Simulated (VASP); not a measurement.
# Te2Pb (R-3m) in VASP: a series of runs

The runs below take Te2Pb through single point, with PBEsol.

Program: VASP 6.6.1. These are calculated values, not measurements. Logs are shortened: lines on timing, memory, paths and dates and some standing lists are left out, and cuts for length are marked.

**1. The cell of the first run**

Symmetry: R-3m, No. 166, trigonal system. Conventional cell: a = 4.254 Å, b = 4.254 Å, c = 18.793 Å, α = 90.00°, β = 90.00°, γ = 120.00°. Within 4.4 Å of Pb (site symmetry -3m) lie 8 Te at 3.13 to 4.32 Å and 6 Pb at 4.25 Å. Within 4.4 Å of Te (site symmetry 3m) lie 4 Pb at 3.13 to 4.32 Å and 9 Te at 3.41 to 4.25 Å.

**2. Single point, PBEsol**

INCAR

```
  PREC = Accurate
  ENCUT = 500
  EDIFF = 1E-6
  ISMEAR = 0
  SIGMA = 0.2
  LREAL = F
  LASPH = T
  NELM = 120
  ALGO = Normal
  ISIF = 2
  LWAVE = F
  LCHARG = T
  GGA = PS
  LELF = T
  LVHAR = T
  NBANDS = 20
  GGA_COMPAT = F
```

KPOINTS

```
regular mesh
0
Gamma
  6 6 6
```

POSCAR

```
Te2Pb
1.0
    2.1269962718      1.2280218701      6.2642067492
   -2.1269962718      1.2280218701      6.2642067492
    0.0000000000     -2.4560437402      6.2642067492
Pb Te
1 2
Direct
    0.0000000000      0.0000000000      0.0000000000
    0.2297518145      0.2297518145      0.2297518145
    0.7702481855      0.7702481855      0.7702481855
```

Potentials or basis: VASP PAW PBE potentials, release 64 (Pb_d, Te).

Launch:

```sh
$ cat potpaw_PBE.64/Pb_d/POTCAR potpaw_PBE.64/Te/POTCAR > POTCAR
$ mpirun -np 1 vasp_std > vasp.out
```

OUTCAR:

```text
PREC = Accurate
   ENCUT = 500
   EDIFF = 1E-6
   ISMEAR = 0
   LREAL = F
   LASPH = T
   NELM = 120
   ISIF = 2
   GGA = PS

 ion  position               nearest neighbor table
   1  0.000  0.000  0.000-   3 3.13   3 3.13   2 3.13   2 3.13   3 3.13   2 3.13
   2  0.230  0.230  0.230-   1 3.13   1 3.13   1 3.13   3 3.41   3 3.41   3 3.41
   3  0.770  0.770  0.770-   1 3.13   1 3.13   1 3.13   2 3.41   2 3.41   2 3.41

  LATTYP: Found a trigonal (rhomboedric) cell.
 ALAT       =     6.7284795497
 COS(alpha) =     0.8001382989

  Lattice vectors:

 A1 = (   2.1269962718,   1.2280218701,   6.2642067492)
 A2 = (  -2.1269962718,   1.2280218701,   6.2642067492)
 A3 = (   0.0000000000,  -2.4560437402,   6.2642067492)

Analysis of symmetry for initial positions (statically):
=====================================================================
 Subroutine PRICEL returns:
 Original cell was already a primitive cell.

 Routine SETGRP: Setting up the symmetry group for a
 trigonal (rhombohedral) supercell.

 Subroutine GETGRP returns: Found 12 space group operations
 (whereof 12 operations were pure point group operations)
 out of a pool of 12 trial point group operations.

The static configuration has the point symmetry D_3d.

Analysis of symmetry for dynamics (positions and initial velocities):
=====================================================================
 Subroutine PRICEL returns:
 Original cell was already a primitive cell.

 Routine SETGRP: Setting up the symmetry group for a
 trigonal (rhombohedral) supercell.

 Subroutine GETGRP returns: Found 12 space group operations
 (whereof 12 operations were pure point group operations)
 out of a pool of 12 trial point group operations.

The dynamic configuration has the point symmetry D_3d.

 Subroutine INISYM returns: Found 12 space group operations
 (whereof 12 operations are pure point group operations),
 and found     1 'primitive' translations

----------------------------------------------------------------------------------------

                                     Primitive cell

  volume of cell :      98.1726

  direct lattice vectors                    reciprocal lattice vectors
     2.126996272  1.228021870  6.264206749     0.235073285  0.135719624  0.053212377
    -2.126996272  1.228021870  6.264206749    -0.235073285  0.135719624  0.053212377
     0.000000000 -2.456043740  6.264206749     0.000000000 -0.271439248  0.053212377

  length of vectors
     6.728479550  6.728479550  6.728479550     0.276605898  0.276605898  0.276605898

  position of ions in fractional coordinates (direct lattice)
     0.000000000  0.000000000  0.000000000
     0.229751814  0.229751814  0.229751814
     0.770248186  0.770248186  0.770248186

  ion indices of the primitive-cell ions
   primitive index   ion index
                 1           1
                 2           2
                 3           3

----------------------------------------------------------------------------------------

 KPOINTS: regular mesh

Automatic generation of k-mesh.
 Grid dimensions read from file:
 generate k-points for:    6    6    6

 Generating k-lattice:

  Cartesian coordinates                     Fractional coordinates (reciprocal lattice)
     0.039178881  0.022619937  0.008868730     0.166666667 -0.000000000  0.000000000
    -0.039178881  0.022619937  0.008868730    -0.000000000  0.166666667  0.000000000
     0.000000000 -0.045239875  0.008868730     0.000000000  0.000000000  0.166666667

  Length of vectors
     0.046100983  0.046100983  0.046100983

  Shift w.r.t. Gamma in fractional coordinates (k-lattice)
     0.000000000  0.000000000  0.000000000

 Subroutine IBZKPT returns following result:
 ===========================================

 Found     32 irreducible k-points:

 Following reciprocal coordinates:
            Coordinates               Weight
  0.000000  0.000000  0.000000      1.000000
  0.166667 -0.000000 -0.000000      6.000000
  0.333333  0.000000 -0.000000      6.000000
  0.500000  0.000000 -0.000000      3.000000
  0.166667  0.166667 -0.000000      6.000000
  0.333333  0.166667 -0.000000     12.000000
[... 16 lines left out ...]
  0.500000  0.500000  0.166667      6.000000
 -0.333333  0.500000  0.166667     12.000000
 [... further k-points ...]
   k-points           NKPTS =     32   k-points in BZ     NKDIM =     32   number of bands    NBANDS=     20
   number of dos      NEDOS =    301   number of ions     NIONS =      3
   total plane-waves  NPLWV = 125000
   dimension x,y,z NGX =    50 NGY =   50 NGZ =   50
   dimension x,y,z NGXF=   100 NGYF=  100 NGZF=  100
   ions per type =               1   2
   NGX,Y,Z   is equivalent  to a cutoff of  12.35, 12.35, 12.35 a.u.
   NGXF,Y,Z  is equivalent  to a cutoff of  24.71, 24.71, 24.71 a.u.
 SYSTEM =  unknown system
   PREC   = accura    normal or accurate (medium, high low for compatibility)
   ISTART =      0    job   : 0-new  1-cont  2-samecut
   ICHARG =      2    charge: 1-file 2-atom 10-const
   ISPIN  =      1    spin polarized calculation?
   LNONCOLLINEAR =      F non collinear calculations
   LSORBIT =      F    spin-orbit coupling
   LASPH  =      T    aspherical Exc in radial PAW
   ENCUT  =  500.0 eV  36.75 Ry    6.06 a.u.  12.27 12.27 12.27*2*pi/ulx,y,z
   NELM   =    120;   NELMIN=  2; NELMDL= -5     # of ELM steps
   EDIFF  = 0.1E-05   stopping-criterion for ELM
   LREAL  =      F    real-space projection
   EDIFFG = 0.1E-04   stopping-criterion for IOM
   NSW    =      0    number of steps for IOM
   IBRION =     -1    ionic relax: 0-MD 1-quasi-New 2-CG
   NFREE  =      0    steps in history (QN), initial steepest desc. (CG)
   ISIF   =      2    stress and relaxation
   ISYM   =      2    0-nonsym 1-usesym 2-fastsym
   POTIM  = 0.5000    time-step for ionic-motion
   TEBEG  =    0.0;   TEEND  =   0.0 temperature during run
   PSTRESS=    0.0 pullay stress
   NELECT =      26.0000    total number of electrons
   NUPDOWN=      -1.0000    fix difference up-down
   EMIN   =  10.00;   EMAX   =-10.00  energy-range for DOS
   EFERMI =   0.00;   METHOD = LEGACY
   ISMEAR =     0;   SIGMA  =   0.20  broadening in eV -4-tet -1-fermi 0-gaus
   EFERMI_NEDOS =   21; number of points for ismear=-14 and -15
   IALGO  =     38    algorithm
   IMIX   =      4    mixing-type and parameters
     AMIX     =   0.40;   BMIX     =  1.00
     AMIX_MAG =   1.60;   BMIX_MAG =  1.00
  volume/ion in A,a.u.               =      32.72       220.83
  Fermi-wavevector in a.u.,A,eV,Ry     =   1.051322  1.986711 15.038229  1.105279
  Thomas-Fermi vector in A             =   2.186361
   LORBIT       =      0    0 simple, 1 ext, 2 COOP (PROOUT), +10 PAW based schemes
   GGA     = PS    functional components
   LHFCALC =     F    Hartree Fock is set to
   AEXX    =    0.0000 exact exchange contribution
   IVDW    =     0    specifies the selected vdW correction
   LEPSILON=     F    determine dielectric tensor
   LRPA    =     F    only Hartree local field effects (RPA)
 non-spin polarized calculation
 Gauss-broadening in eV      SIGMA  =   0.20
  energy-cutoff  :      500.00
  volume of cell :       98.17
 maximum number of plane-waves:      2531
 NGX is ok and might be reduce to    50

 number of electron      26.0000001 magnetization

 Free energy of the ion-electron system (eV)
  ---------------------------------------------------
  ext. energy  EPLUGINS =         0.00000000
  ---------------------------------------------------
  free energy    TOTEN  =       -11.08051220 eV

  energy without entropy =      -11.01324633  energy(sigma->0) =      -11.04687926

 E-fermi :   5.7922     XC(G=0):  -9.5641

 val. band max:        5.7352356208   @ k =  -0.3333   0.1667   0.1667
 cond. band min:       5.8048331401   @ k =   0.3333   0.3333  -0.0000
 fundamental gap:      0.0695975193
 Fermi energy:         5.7921593787

 k-point     1 :       0.0000    0.0000    0.0000
  band No.  band energies     occupation
      1     -10.8585      2.00000
      2     -10.8585      2.00000
      3     -10.8250      2.00000
      4     -10.8107      2.00000
      5     -10.8107      2.00000
      6      -6.7949      2.00000
[... 12 lines left out ...]
     19      12.3850      0.00000
     20      12.3850      0.00000

 k-point     2 :       0.1667   -0.0000   -0.0000
  band No.  band energies     occupation
      1     -10.8712      2.00000
      2     -10.8511      2.00000
      3     -10.8203      2.00000
      4     -10.8142      2.00000
      5     -10.8083      2.00000
      6      -6.5454      2.00000
[... 12 lines left out ...]
     19      12.6257      0.00000
     20      13.0637      0.00000

 k-point     3 :       0.3333    0.0000   -0.0000
  band No.  band energies     occupation
      1     -10.9001      2.00000
      2     -10.8427      2.00000
      3     -10.8283      2.00000
      4     -10.8005      2.00000
      5     -10.7970      2.00000
      6      -5.8489      2.00000
[... 12 lines left out ...]
     19      13.1391      0.00000
     20      13.5816      0.00000

 k-point     4 :       0.5000    0.0000   -0.0000
  band No.  band energies     occupation
      1     -10.9154      2.00000
      2     -10.8414      2.00000
      3     -10.8327      2.00000
      4     -10.7926      2.00000
      5     -10.7883      2.00000
      6      -5.1206      2.00000
[... 429 lines left out ...]
 k-point    23 :       0.5000    0.5000    0.1667
  band No.  band energies     occupation
      1     -10.9005      2.00000
      2     -10.8423      2.00000
      3     -10.8280      2.00000
      4     -10.7998      2.00000
      5     -10.7969      2.00000
      6      -5.5279      2.00000
[... 12 lines left out ...]
     19      13.0828      0.00000
     20      13.6329      0.00000

 k-point    24 :      -0.3333    0.5000    0.1667
  band No.  band energies     occupation
      1     -10.9019      2.00000
      2     -10.8530      2.00000
      3     -10.8238      2.00000
      4     -10.8003      2.00000
      5     -10.7907      2.00000
      6      -5.0724      2.00000
[... 12 lines left out ...]
     19      13.3446      0.00000
     20      13.9304      0.00000

 [... further k-points ...]

------------------------ aborting loop because EDIFF is reached ----------------------------------------

  FORCE on cell =-STRESS in cart. coord.  units (eV):
  Direction    XX          YY          ZZ          XY          YZ          ZX
  --------------------------------------------------------------------------------------
  -------------------------------------------------------------------------------------
  Total       -0.5416248     -0.5416248     -0.5954250      0.0000000      0.0000000      0.0000000
  in kB       -8.8393228     -8.8393228     -9.7173414      0.0000000      0.0000000      0.0000000
  external PRESSURE =      -9.1319956 kB  Pullay stress =       0.0000000 kB

 VOLUME and BASIS-vectors are now :
 -----------------------------------------------------------------------------
  energy-cutoff  :      500.00
  volume of cell :       98.17
      direct lattice vectors                 reciprocal lattice vectors
     2.126996272  1.228021870  6.264206749     0.235073285  0.135719624  0.053212377
    -2.126996272  1.228021870  6.264206749    -0.235073285  0.135719624  0.053212377
     0.000000000 -2.456043740  6.264206749     0.000000000 -0.271439248  0.053212377

 POSITION                                       TOTAL-FORCE (eV/Angst)
 -----------------------------------------------------------------------------------
      0.00000      0.00000      0.00000        -0.000000      0.000000      0.000000
      0.00000      0.00000      4.31764         0.000000     -0.000000     -0.156731
      0.00000      0.00000     14.47498         0.000000      0.000000      0.156731
 -----------------------------------------------------------------------------------
    total drift:                               -0.000000      0.000000     -0.000000

  FREE ENERGIE OF THE ION-ELECTRON SYSTEM (eV)
  ---------------------------------------------------
  free  energy   TOTEN  =       -11.0805121984 eV

  energy  without entropy=      -11.0132463287  energy(sigma->0) =      -11.04687926
```

Run time: 79 s. Hardware: 1 thread of Intel Xeon (Emerald Rapids), shared host; peak memory 0.36 GiB.

Results:

```yaml
Free_energy: -11.0805 eV
Pressure: -0.9 GPa
Largest_force: 0.157 eV/Å
Band_gap_on_the_k_mesh: zero (bands 13 and 14 overlap by 0.81 eV)
```

Forces on the atoms (eV/Å):
```
Pb   0.000  0.000  0.000
Te   0.000  0.000 -0.157
Te   0.000  0.000  0.157
```

Stress tensor (GPa, compression positive):
```
-0.88  0.00  0.00
 0.00 -0.88  0.00
 0.00  0.00 -0.97
```

Levels at points of the mesh, in eV from the Fermi level:
```tsv
k point	band 11	band 12	band 13	band 14	band 15	band 16
(0.00, 0.00, 0.00)	-0.89	-0.52	-0.28	-0.28	2.92	2.92
(0.50, 0.00, 0.00)	-2.73	-1.72	-1.57	0.36	2.11	4.59
(0.50, 0.50, 0.00)	-2.33	-1.69	0.15	0.16	2.24	2.83
(0.50, 0.50, 0.50)	-1.22	0.11	0.11	1.74	2.42	3.13
```

Caveat: the PAW data sets were made with another functional, which shifts forces and pressure a little; spin-orbit coupling is left out, which moves the levels of the heavy elements.

**3. Single point, PBEsol**

INCAR

```
PREC = Accurate
ENCUT = 500
EDIFF = 1E-6
ISMEAR = 1
SIGMA = 0.5
LREAL = F
LASPH = T
NELM = 120
ALGO = Normal
ISIF = 2
LWAVE = F
LCHARG = F
GGA = PS
NBANDS = 20
GGA_COMPAT = F
```

KPOINTS is that of step 2.

POSCAR is that of step 2.

Potentials or basis: VASP PAW PBE potentials, release 64 (Pb_d, Te).

Launch:

```sh
$ cat potpaw_PBE.64/Pb_d/POTCAR potpaw_PBE.64/Te/POTCAR > POTCAR
$ mpirun -np 1 vasp_std > vasp.out
```

Run time: 1.9 min. Hardware: 1 thread of Intel Xeon 8481C, shared host; peak memory 0.36 GiB.

Results (log left out):

```
Free energy            : -11.0697 eV
Pressure               : -1.0 GPa
Largest force          : 0.159 eV/Å
Band gap on the k mesh : zero (bands 13 and 14 overlap by 0.81 eV)
```

Forces on the atoms (eV/Å):
```
Pb   0.000  0.000  0.000
Te   0.000  0.000 -0.159
Te   0.000  0.000  0.159
```

Stress tensor (GPa, compression positive):
```
-0.91  0.00  0.00
 0.00 -0.91  0.00
 0.00  0.00 -1.04
```

Levels at points of the mesh, in eV from the Fermi level:
```
           k point  band 9  band 10  band 11  band 12  band 13  band 14  band 15  band 16  band 17  band 18
(0.00, 0.00, 0.00)   -0.99    -0.88    -0.88    -0.51    -0.27    -0.27     2.93     2.93     3.13     6.39
(0.50, 0.00, 0.00)   -4.34    -2.78    -2.72    -1.71    -1.56     0.37     2.12     4.60     4.75     5.86
(0.50, 0.50, 0.00)   -4.70    -2.61    -2.32    -1.68     0.16     0.17     2.25     2.84     3.83     4.22
(0.50, 0.50, 0.50)   -2.88    -1.21    -1.21     0.12     0.12     1.75     2.43     3.13     3.13     4.31
```

Caveat: the PAW data sets were made with another functional, which shifts forces and pressure a little; spin-orbit coupling is left out, which moves the levels of the heavy elements.

The gap in the log of VASP goes by the Fermi energy; the results here count the filled bands.